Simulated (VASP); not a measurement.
# SbO4 (P4/mmm) in VASP: notebook, part 2 of 2

VASP 6.6.1. The steps go on from the part before.

### 3 Single point, PBE

This run uses another cell than the first one, of 17.32 Å³/atom.

INCAR

```
ALGO = Normal ; EDIFF = 1E-6
ENCUT = 600 ; GGA = PE
GGA_COMPAT = False ; ISIF = 2
ISMEAR = 0 ; LASPH = True
LCHARG = False ; LREAL = False
LWAVE = False ; NBANDS = 22
NELM = 120 ; PREC = Accurate
SIGMA = 0.2
```

KPOINTS

```
k-points
0
Gamma
  4 4 3
```

POSCAR

```
SbO4
1.0
    3.8816294520      0.0000000000      0.0000000000
    0.0000000000      3.8816294520      0.0000000000
    0.0000000000      0.0000000000      5.7470443459
Sb O
1 4
Direct
    0.0000000000      0.0000000000      0.0000000000
    0.0000000000      0.0000000000      0.6125257124
    0.0000000000      0.0000000000      0.3874742876
    0.0000000000      0.5000000000      0.0000000000
    0.5000000000      0.0000000000      0.0000000000
```

Potentials or basis: VASP PAW PBE potentials, release 64 (Sb, O).

Command:

```sh
> cat potpaw_PBE.64/Sb/POTCAR potpaw_PBE.64/O/POTCAR > POTCAR
> mpirun -np 1 vasp_std > vasp.out
```

OUTCAR:

```text
EDIFF = 1E-6
   ENCUT = 600
   GGA = PE
   ISIF = 2
   ISMEAR = 0
   LASPH = True
   LREAL = False
   NELM = 120
   PREC = Accurate

 ion  position               nearest neighbor table
   1  0.000  0.000  0.000-   4 1.94   5 1.94   4 1.94   5 1.94   2 2.23   3 2.23
   2  0.000  0.000  0.613-   3 1.29   1 2.23
   3  0.000  0.000  0.387-   2 1.29   1 2.23
   4  0.000  0.500  0.000-   1 1.94   1 1.94
   5  0.500  0.000  0.000-   1 1.94   1 1.94

  LATTYP: Found a simple tetragonal cell.
 ALAT       =     3.8816294520
 C/A-ratio  =     1.4805752113

  Lattice vectors:

 A1 = (   3.8816294520,   0.0000000000,   0.0000000000)
 A2 = (   0.0000000000,   3.8816294520,   0.0000000000)
 A3 = (   0.0000000000,   0.0000000000,   5.7470443459)

Analysis of symmetry for initial positions (statically):
=====================================================================
 Subroutine PRICEL returns:
 Original cell was already a primitive cell.

 Routine SETGRP: Setting up the symmetry group for a
 simple tetragonal supercell.

 Subroutine GETGRP returns: Found 16 space group operations
 (whereof 16 operations were pure point group operations)
 out of a pool of 16 trial point group operations.

The static configuration has the point symmetry D_4h.

Analysis of symmetry for dynamics (positions and initial velocities):
=====================================================================
 Subroutine PRICEL returns:
 Original cell was already a primitive cell.

 Routine SETGRP: Setting up the symmetry group for a
 simple tetragonal supercell.

 Subroutine GETGRP returns: Found 16 space group operations
 (whereof 16 operations were pure point group operations)
[... 109 lines left out ...]
   EFERMI =   0.00;   METHOD = LEGACY
   ISMEAR =     0;   SIGMA  =   0.20  broadening in eV -4-tet -1-fermi 0-gaus
   EFERMI_NEDOS =   21; number of points for ismear=-14 and -15
   IALGO  =     38    algorithm
   IMIX   =      4    mixing-type and parameters
     AMIX     =   0.40;   BMIX     =  1.00
     AMIX_MAG =   1.60;   BMIX_MAG =  1.00
  volume/ion in A,a.u.               =      17.32       116.87
  Fermi-wavevector in a.u.,A,eV,Ry     =   1.136885  2.148401 17.585637  1.292508
  Thomas-Fermi vector in A             =   2.273590
   LORBIT       =      0    0 simple, 1 ext, 2 COOP (PROOUT), +10 PAW based schemes
   GGA     = PE    functional components
   LHFCALC =     F    Hartree Fock is set to
   AEXX    =    0.0000 exact exchange contribution
   IVDW    =     0    specifies the selected vdW correction
   LEPSILON=     F    determine dielectric tensor
   LRPA    =     F    only Hartree local field effects (RPA)
 non-spin polarized calculation
 Gauss-broadening in eV      SIGMA  =   0.20
  energy-cutoff  :      600.00
  volume of cell :       86.59
 maximum number of plane-waves:      2904
 NGX is ok and might be reduce to    32
   NGX = 15   NGY = 15   NGZ = 23

 number of electron      28.9999983 magnetization

 Free energy of the ion-electron system (eV)
  ---------------------------------------------------
  ext. energy  EPLUGINS =         0.00000000
  ---------------------------------------------------
  free energy    TOTEN  =       -25.19426438 eV

  energy without entropy =      -25.04107359  energy(sigma->0) =      -25.11766899

 E-fermi :   0.8798     XC(G=0):  -8.0954

 val. band max:        0.8764588847   @ k =   0.2500   0.0000   0.0000
 cond. band min:       0.9401189634   @ k =   0.2500   0.2500   0.0000
 fundamental gap:      0.0636600787
 Fermi energy:         0.8798208765

 k-point     1 :       0.0000    0.0000    0.0000
  band No.  band energies     occupation
      1     -23.2899      2.00000
      2     -18.4679      2.00000
      3     -15.8452      2.00000
      4     -14.1694      2.00000
      5      -7.7424      2.00000
      6      -6.3166      2.00000
[... 289 lines left out ...]
     21      10.7018      0.00000
     22      12.1507      0.00000

------------------------ aborting loop because EDIFF is reached ----------------------------------------

  FORCE on cell =-STRESS in cart. coord.  units (eV):
  Direction    XX          YY          ZZ          XY          YZ          ZX
  --------------------------------------------------------------------------------------
  -------------------------------------------------------------------------------------
  Total        0.1563306      0.1563306      0.2922025      0.0000000     -0.0000000      0.0000000
  in kB        2.8925571      2.8925571      5.4065698      0.0000000     -0.0000000      0.0000000
  external PRESSURE =       3.7305613 kB  Pullay stress =       0.0000000 kB

 VOLUME and BASIS-vectors are now :
 -----------------------------------------------------------------------------
  energy-cutoff  :      600.00
  volume of cell :       86.59
      direct lattice vectors                 reciprocal lattice vectors
     3.881629452  0.000000000  0.000000000     0.257623767  0.000000000  0.000000000
     0.000000000  3.881629452  0.000000000     0.000000000  0.257623767  0.000000000
     0.000000000  0.000000000  5.747044346     0.000000000  0.000000000  0.174002485

 POSITION                                       TOTAL-FORCE (eV/Angst)
 -----------------------------------------------------------------------------------
      0.00000      0.00000      0.00000         0.000000     -0.000000      0.000000
      0.00000      0.00000      3.52021        -0.000000      0.000000      0.492138
      0.00000      0.00000      2.22683        -0.000000     -0.000000     -0.492138
      0.00000      1.94081      0.00000         0.000000     -0.000000      0.000000
      1.94081      0.00000      0.00000         0.000000     -0.000000      0.000000
 -----------------------------------------------------------------------------------
    total drift:                                0.000000      0.000000     -0.000000

  FREE ENERGIE OF THE ION-ELECTRON SYSTEM (eV)
  ---------------------------------------------------
  free  energy   TOTEN  =       -25.1942643766 eV

  energy  without entropy=      -25.0410735935  energy(sigma->0) =      -25.11766899
```

OSZICAR:

```text
N       E                     dE             d eps       ncg     rms          rms(c)
DAV:   1     0.226137391946E+03    0.22614E+03   -0.14971E+04   528   0.128E+03
DAV:   2    -0.112802110867E+02   -0.23742E+03   -0.23133E+03   758   0.287E+02
DAV:   3    -0.296497877053E+02   -0.18370E+02   -0.18095E+02   648   0.887E+01
DAV:   4    -0.298837244105E+02   -0.23394E+00   -0.23333E+00   660   0.112E+01
DAV:   5    -0.298871487524E+02   -0.34243E-02   -0.34219E-02   634   0.127E+00    0.146E+01
DAV:   6    -0.254258487982E+02    0.44613E+01   -0.14087E+01   546   0.239E+01    0.720E+00
DAV:   7    -0.253204322854E+02    0.10542E+00   -0.18196E+00   634   0.699E+00    0.275E+00
DAV:   8    -0.252486267801E+02    0.71806E-01   -0.78882E-01   626   0.386E+00    0.226E+00
DAV:   9    -0.251979404169E+02    0.50686E-01   -0.24448E-01   630   0.234E+00    0.588E-01
DAV:  10    -0.251944266132E+02    0.35138E-02   -0.26120E-02   634   0.962E-01    0.234E-01
DAV:  11    -0.251942771624E+02    0.14945E-03   -0.20427E-03   652   0.265E-01    0.101E-01
DAV:  12    -0.251942884931E+02   -0.11331E-04   -0.48959E-04   604   0.110E-01    0.280E-02
DAV:  13    -0.251942679964E+02    0.20497E-04   -0.90648E-05   588   0.394E-02    0.100E-02
DAV:  14    -0.251942646469E+02    0.33496E-05   -0.56655E-06   632   0.135E-02    0.261E-03
DAV:  15    -0.251942643766E+02    0.27027E-06   -0.53236E-07   402   0.464E-03
   1 F= -.25194264E+02 E0= -.25117669E+02  d E =-.153191E+00
```

Wall time 22 s (1 thread of Intel Xeon 8481C, shared host); peak memory 0.22 GiB.

What came out:

| Property | Result |
| --- | --- |
| Free energy | -25.1943 eV |
| Pressure | 0.4 GPa |
| Largest force | 0.492 eV/Å |
| Band gap on the k mesh | zero (an odd number of electrons rules out a gap without spin polarisation) |

Forces on the atoms (eV/Å):
```
Sb   0.000  0.000  0.000
O    0.000  0.000  0.492
O    0.000  0.000 -0.492
O    0.000  0.000  0.000
O    0.000  0.000  0.000
```

Stress tensor (GPa, compression positive):
```
0.29 0.00 0.00
0.00 0.29 0.00
0.00 0.00 0.54
```

Caveat: the k points lie up to 0.40 Å⁻¹ apart, too coarse for converged energies and pressures of a metal; spin-orbit coupling is left out, which moves the levels of the heavy elements; an odd number of electrons without spin polarisation forces a metal; a magnetic or distorted state may lie lower.

### 4 Single point, PBE

This run uses another cell than the first one, of 20.86 Å³/atom.

INCAR

```
PREC = Accurate ; ENCUT = 600
EDIFF = 1E-6 ; ISMEAR = 0
SIGMA = 0.2 ; LREAL = False
LASPH = True ; NELM = 120
ALGO = Normal ; ISIF = 2
LWAVE = False ; LCHARG = False
GGA = PE ; NBANDS = 22
GGA_COMPAT = False
```

KPOINTS

```
regular mesh
0
Gamma
  5 5 3
```

POSCAR

```
SbO4
1.0
    4.4108073907      0.0000000000      0.0000000000
    0.0000000000      4.4108073907      0.0000000000
    0.0000000000      0.0000000000      5.3604992877
Sb O
1 4
Direct
    0.0000000000      0.0000000000      0.5000000000
    0.8591752345      0.5000000000      0.0000000000
    0.1408247655      0.5000000000      0.0000000000
    0.5000000000      0.8591752345      0.0000000000
    0.5000000000      0.1408247655      0.0000000000
```

Command:

```sh
> cat potpaw_PBE.64/Sb/POTCAR potpaw_PBE.64/O/POTCAR > POTCAR
> mpirun -np 1 vasp_std > vasp.out
```

Wall time 44 s (1 thread of Intel Xeon 8481C, shared host); peak memory 0.25 GiB.

It converged, with:

| Quantity | Value |
| --- | --- |
| Free energy | -19.8140 eV |
| Pressure | 1.2 GPa |
| Largest force | 0.844 eV/Å |
| Band gap on the k mesh | zero (an odd number of electrons rules out a gap without spin polarisation) |

Forces on the atoms (eV/Å):
```
Sb   0.000  0.000  0.000
O   -0.844  0.000  0.000
O    0.844  0.000  0.000
O    0.000 -0.844  0.000
O    0.000  0.844  0.000
```

Stress tensor (GPa, compression positive):
```
 2.01  0.00  0.00
 0.00  2.01  0.00
 0.00  0.00 -0.30
```

Levels at points of the mesh, in eV from the Fermi level:
| k point | band 11 | band 12 | band 13 | band 14 | band 15 | band 16 | band 17 | band 18 |
| --- | --- | --- | --- | --- | --- | --- | --- | --- |
| (0.00, 0.00, 0.00) | -5.11 | -1.85 | -0.16 | -0.16 | 0.35 | 0.86 | 0.86 | 1.65 |

Caveat: the k points lie up to 0.39 Å⁻¹ apart, too coarse for converged energies and pressures of a metal; the standard files for N, O and F lose accuracy on very short bonds; spin-orbit coupling is left out, which moves the levels of the heavy elements; an odd number of electrons without spin polarisation forces a metal; a magnetic or distorted state may lie lower.

### 5 Overview

| cell | k mesh | gap on the mesh (eV) | pressure (GPa) | largest force (eV/Å) |
| --- | --- | --- | --- | --- |
| a = 4.115, b = 4.115, c = 3.829 Å, 5 atoms, atomic positions A | 4 × 4 × 4 | none | -0.5 | 0.30 |
| a = 3.882, b = 3.882, c = 5.747 Å, 5 atoms, atomic positions B | 4 × 4 × 3 | none | 0.4 | 0.49 |
| a = 4.411, b = 4.411, c = 5.360 Å, 5 atoms, atomic positions C | 5 × 5 × 3 | none | 1.2 | 0.84 |

Alike in all rows: task single point; level PBE; potentials or basis VASP PAW PBE potentials, release 64 (Sb, O); no spin polarisation; cutoff (eV) 600; smearing gaussian 0.2 eV.

Caveats: all runs use coarse meshes; spin-orbit coupling is left out, which moves the levels of the heavy elements; an odd number of electrons without spin polarisation forces a metal; a magnetic or distorted state may lie lower; the standard files for N, O and F lose accuracy on very short bonds (at least some runs).

Absolute energies hang on the potentials; compare differences alone.

The gap in the log of VASP goes by the Fermi energy; the results here count the filled bands.